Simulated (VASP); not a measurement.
# La (Im-3m) in VASP: single point with PBEsol

Aim: the single point of La with PBEsol.

Program: VASP 6.6.1. These are calculated values, not measurements. Logs are shortened: lines on timing, memory, paths and dates and some standing lists are left out, and cuts for length are marked.

## Step 1: The cell of the first run

It takes space group Im-3m (No. 229, cubic). Conventional cell: a = 4.248 Å, b = 4.248 Å, c = 4.248 Å, α = 90.00°, β = 90.00°, γ = 90.00°. La (site symmetry m-3m) has 14 La at 3.68 to 4.25 Å within 4.8 Å.

This isn't the form of La at room conditions, which is double hcp.

## Step 2: Single point, PBEsol

The input, INCAR:

```
ALGO     = Normal         # electronic algorithm
EDIFF    = 1E-6           # SCF threshold, eV
ENCUT    = 500            # plane-wave cutoff, eV
GGA      = PS             # functional
GGA_COMPAT= F            
ISIF     = 2              # what is computed and relaxed
ISMEAR   = 0              # smearing method
LASPH    = T              # aspherical terms in the spheres
LCHARG   = T              # write CHGCAR
LELF     = T              # ELF
LMAXMIX  = 6              # l up to which the mixer works
LREAL    = F              # projectors in reciprocal space
LVHAR    = T            
LWAVE    = F              # write WAVECAR
NBANDS   = 12             # bands
NELM     = 200            # most SCF steps
PREC     = Accurate       # precision mode
SIGMA    = 0.1            # smearing width, eV
```

The input, KPOINTS:

```
k-points
0
Gamma
  7 7 7
```

The input, POSCAR:

```
La
1.0
   -2.1238310700      2.1238310700      2.1238310700
    2.1238310700     -2.1238310700      2.1238310700
    2.1238310700      2.1238310700     -2.1238310700
La
1
Direct
    0.0000000000      0.0000000000      0.0000000000
```

Potentials or basis: VASP PAW PBE potentials, release 64 (La).

Command:

```sh
> cat potpaw_PBE.64/La/POTCAR > POTCAR
> mpirun -np 1 vasp_std > vasp.out
```

OUTCAR:

```text
EDIFF = 1E-6
   ENCUT = 500
   GGA = PS
   ISIF = 2
   ISMEAR = 0
   LASPH = T
   LREAL = F
   NELM = 200
   PREC = Accurate

 ion  position               nearest neighbor table
   1  0.000  0.000  0.000-

  LATTYP: Found a body centered cubic cell.
 ALAT       =     4.2476621400

  Lattice vectors:

 A1 = (  -2.1238310700,   2.1238310700,   2.1238310700)
 A2 = (   2.1238310700,  -2.1238310700,   2.1238310700)
 A3 = (   2.1238310700,   2.1238310700,  -2.1238310700)

Analysis of symmetry for initial positions (statically):
=====================================================================
 Subroutine PRICEL returns:
 Original cell was already a primitive cell.

 Routine SETGRP: Setting up the symmetry group for a
 body centered cubic supercell.

 Subroutine GETGRP returns: Found 48 space group operations
 (whereof 48 operations were pure point group operations)
 out of a pool of 48 trial point group operations.

The static configuration has the point symmetry O_h .

Analysis of symmetry for dynamics (positions and initial velocities):
=====================================================================
 Subroutine PRICEL returns:
 Original cell was already a primitive cell.

 Routine SETGRP: Setting up the symmetry group for a
 body centered cubic supercell.

 Subroutine GETGRP returns: Found 48 space group operations
 (whereof 48 operations were pure point group operations)
 out of a pool of 48 trial point group operations.

The dynamic configuration has the point symmetry O_h .

 Subroutine INISYM returns: Found 48 space group operations
 (whereof 48 operations are pure point group operations),
 and found     1 'primitive' translations

----------------------------------------------------------------------------------------

                                     Primitive cell

  volume of cell :      38.3195

  direct lattice vectors                    reciprocal lattice vectors
    -2.123831070  2.123831070  2.123831070     0.000000000  0.235423621  0.235423621
     2.123831070 -2.123831070  2.123831070     0.235423621  0.000000000  0.235423621
     2.123831070  2.123831070 -2.123831070     0.235423621  0.235423621  0.000000000

  length of vectors
     3.678583320  3.678583320  3.678583320     0.332939277  0.332939277  0.332939277

  position of ions in fractional coordinates (direct lattice)
     0.000000000  0.000000000  0.000000000

  ion indices of the primitive-cell ions
   primitive index   ion index
                 1           1

----------------------------------------------------------------------------------------

 KPOINTS: k-points

Automatic generation of k-mesh.
 Grid dimensions read from file:
 generate k-points for:    7    7    7

 Generating k-lattice:

  Cartesian coordinates                     Fractional coordinates (reciprocal lattice)
     0.000000000  0.033631946  0.033631946     0.142857143  0.000000000  0.000000000
     0.033631946  0.000000000  0.033631946     0.000000000  0.142857143  0.000000000
     0.033631946  0.033631946  0.000000000     0.000000000  0.000000000  0.142857143

  Length of vectors
     0.047562754  0.047562754  0.047562754

  Shift w.r.t. Gamma in fractional coordinates (k-lattice)
     0.000000000  0.000000000  0.000000000

 Subroutine IBZKPT returns following result:
 ===========================================

 Found     20 irreducible k-points:

 Following reciprocal coordinates:
            Coordinates               Weight
  0.000000  0.000000  0.000000      1.000000
  0.142857  0.000000  0.000000     12.000000
  0.285714  0.000000  0.000000     12.000000
  0.428571  0.000000  0.000000     12.000000
  0.142857  0.142857  0.000000     24.000000
  0.285714  0.142857 -0.000000     48.000000
[... 12 lines left out ...]
 -0.428571 -0.428571  0.285714      8.000000
 -0.428571  0.428571  0.428571      6.000000
   k-points           NKPTS =     20   k-points in BZ     NKDIM =     20   number of bands    NBANDS=     12
   number of dos      NEDOS =    301   number of ions     NIONS =      1
   total plane-waves  NPLWV =  21952
   dimension x,y,z NGX =    28 NGY =   28 NGZ =   28
   dimension x,y,z NGXF=    56 NGYF=   56 NGZF=   56
   ions per type =               1
   NGX,Y,Z   is equivalent  to a cutoff of  12.65, 12.65, 12.65 a.u.
   NGXF,Y,Z  is equivalent  to a cutoff of  25.31, 25.31, 25.31 a.u.
 SYSTEM =  unknown system
   PREC   = accura    normal or accurate (medium, high low for compatibility)
   ISTART =      0    job   : 0-new  1-cont  2-samecut
   ICHARG =      2    charge: 1-file 2-atom 10-const
   ISPIN  =      1    spin polarized calculation?
   LNONCOLLINEAR =      F non collinear calculations
   LSORBIT =      F    spin-orbit coupling
   LASPH  =      T    aspherical Exc in radial PAW
   ENCUT  =  500.0 eV  36.75 Ry    6.06 a.u.   6.71  6.71  6.71*2*pi/ulx,y,z
   NELM   =    200;   NELMIN=  2; NELMDL= -5     # of ELM steps
   EDIFF  = 0.1E-05   stopping-criterion for ELM
   LREAL  =      F    real-space projection
   EDIFFG = 0.1E-04   stopping-criterion for IOM
   NSW    =      0    number of steps for IOM
   IBRION =     -1    ionic relax: 0-MD 1-quasi-New 2-CG
   NFREE  =      0    steps in history (QN), initial steepest desc. (CG)
   ISIF   =      2    stress and relaxation
   ISYM   =      2    0-nonsym 1-usesym 2-fastsym
   POTIM  = 0.5000    time-step for ionic-motion
   TEBEG  =    0.0;   TEEND  =   0.0 temperature during run
   PSTRESS=    0.0 pullay stress
   NELECT =      11.0000    total number of electrons
   NUPDOWN=      -1.0000    fix difference up-down
   EMIN   =  10.00;   EMAX   =-10.00  energy-range for DOS
   EFERMI =   0.00;   METHOD = LEGACY
   ISMEAR =     0;   SIGMA  =   0.10  broadening in eV -4-tet -1-fermi 0-gaus
   EFERMI_NEDOS =   21; number of points for ismear=-14 and -15
   IALGO  =     38    algorithm
   IMIX   =      4    mixing-type and parameters
     AMIX     =   0.40;   BMIX     =  1.00
     AMIX_MAG =   1.60;   BMIX_MAG =  1.00
  volume/ion in A,a.u.               =      38.32       258.59
  Fermi-wavevector in a.u.,A,eV,Ry     =   1.079939  2.040788 15.868033  1.166268
  Thomas-Fermi vector in A             =   2.215917
   LORBIT       =      0    0 simple, 1 ext, 2 COOP (PROOUT), +10 PAW based schemes
   GGA     = PS    functional components
   LHFCALC =     F    Hartree Fock is set to
   AEXX    =    0.0000 exact exchange contribution
   IVDW    =     0    specifies the selected vdW correction
   LEPSILON=     F    determine dielectric tensor
   LRPA    =     F    only Hartree local field effects (RPA)
 non-spin polarized calculation
 Gauss-broadening in eV      SIGMA  =   0.10
  energy-cutoff  :      500.00
  volume of cell :       38.32
 maximum number of plane-waves:       989
   NGX = 13   NGY = 13   NGZ = 13

 number of electron      10.9999998 magnetization

 Free energy of the ion-electron system (eV)
  ---------------------------------------------------
  ext. energy  EPLUGINS =         0.00000000
  ---------------------------------------------------
  free energy    TOTEN  =        -5.19148686 eV

  energy without entropy =       -5.17238047  energy(sigma->0) =       -5.18193366

 E-fermi :   7.4475     XC(G=0):  -9.5561

 val. band max:        7.4458200793   @ k =   0.2857   0.1429  -0.0000
 cond. band min:       7.4856708928   @ k =  -0.4286  -0.4286   0.1429
 fundamental gap:      0.0398508135
 Fermi energy:         7.4475173139

 k-point     1 :       0.0000    0.0000    0.0000
  band No.  band energies     occupation
      1     -25.4782      2.00000
      2      -8.4554      2.00000
      3      -8.4554      2.00000
      4      -8.4554      2.00000
      5       4.1681      2.00000
      6       8.8788      0.00000
      7       8.8788      0.00000
      8       8.8788      0.00000
      9       8.9161      0.00000
     10       8.9161      0.00000
     11       8.9161      0.00000
     12       9.6101      0.00000

 k-point     2 :       0.1429    0.0000    0.0000
  band No.  band energies     occupation
      1     -25.4441      2.00000
      2      -8.7217      2.00000
      3      -8.5343      2.00000
      4      -8.4585      2.00000
      5       4.7509      2.00000
      6       8.2936      0.00000
      7       8.2952      0.00000
      8       8.8982      0.00000
      9       9.0472      0.00000
     10       9.2428      0.00000
     11       9.2709      0.00000
     12       9.5629      0.00000

 k-point     3 :       0.2857    0.0000    0.0000
  band No.  band energies     occupation
      1     -25.3661      2.00000
      2      -9.2707      2.00000
      3      -8.7052      2.00000
      4      -8.4658      2.00000
      5       5.6931      2.00000
      6       7.6767      0.00119
      7       8.1043      0.00000
      8       8.8900      0.00000
      9       9.1824      0.00000
     10       9.3016      0.00000
     11       9.4357      0.00000
     12       9.5328      0.00000
[... 226 lines left out ...]
 k-point    19 :      -0.4286   -0.4286    0.2857
  band No.  band energies     occupation
      1     -25.1974      2.00000
      2      -9.3543      2.00000
      3      -9.3543      2.00000
      4      -9.0386      2.00000
      5       6.2440      2.00000
      6       6.2440      2.00000
      7       8.6010      0.00000
      8       9.0824      0.00000
      9       9.2001      0.00000
     10       9.2001      0.00000
     11       9.6463      0.00000
     12       9.6530      0.00000

 k-point    20 :      -0.4286    0.4286    0.4286
  band No.  band energies     occupation
      1     -25.1756      2.00000
      2      -9.3263      2.00000
      3      -9.2762      2.00000
      4      -9.2762      2.00000
      5       5.7756      2.00000
      6       5.9210      2.00000
      7       9.0382      0.00000
      8       9.1536      0.00000
      9       9.1536      0.00000
     10       9.1592      0.00000
     11       9.6563      0.00000
     12       9.6617      0.00000

------------------------ aborting loop because EDIFF is reached ----------------------------------------

  FORCE on cell =-STRESS in cart. coord.  units (eV):
  Direction    XX          YY          ZZ          XY          YZ          ZX
  --------------------------------------------------------------------------------------
  -------------------------------------------------------------------------------------
  Total       -0.5652310     -0.5652310     -0.5652310      0.0000000     -0.0000000      0.0000000
  in kB      -23.6328784    -23.6328784    -23.6328784      0.0000000     -0.0000000      0.0000000
  external PRESSURE =     -23.6328784 kB  Pullay stress =       0.0000000 kB

 VOLUME and BASIS-vectors are now :
 -----------------------------------------------------------------------------
  energy-cutoff  :      500.00
  volume of cell :       38.32
      direct lattice vectors                 reciprocal lattice vectors
    -2.123831070  2.123831070  2.123831070     0.000000000  0.235423621  0.235423621
     2.123831070 -2.123831070  2.123831070     0.235423621  0.000000000  0.235423621
     2.123831070  2.123831070 -2.123831070     0.235423621  0.235423621  0.000000000

 POSITION                                       TOTAL-FORCE (eV/Angst)
 -----------------------------------------------------------------------------------
      0.00000      0.00000      0.00000         0.000000     -0.000000      0.000000
 -----------------------------------------------------------------------------------
    total drift:                                0.000000      0.000000      0.000000

  FREE ENERGIE OF THE ION-ELECTRON SYSTEM (eV)
  ---------------------------------------------------
  free  energy   TOTEN  =        -5.1914868623 eV

  energy  without entropy=       -5.1723804671  energy(sigma->0) =       -5.18193366
```

Wall time 14 s (1 thread of Intel Xeon (Emerald Rapids), shared host); peak memory 0.16 GiB.

What came out:

| Quantity | Value |
| --- | --- |
| Free energy | -5.1915 eV |
| Pressure | -2.4 GPa |
| Band gap on the k mesh | zero (an odd number of electrons rules out a gap without spin polarisation) |

Caveat: the PAW data sets were made with another functional, which shifts forces and pressure a little; spin-orbit coupling is left out, which moves the levels of the heavy elements.

The gap in the log of VASP goes by the Fermi energy; the results here count the filled bands.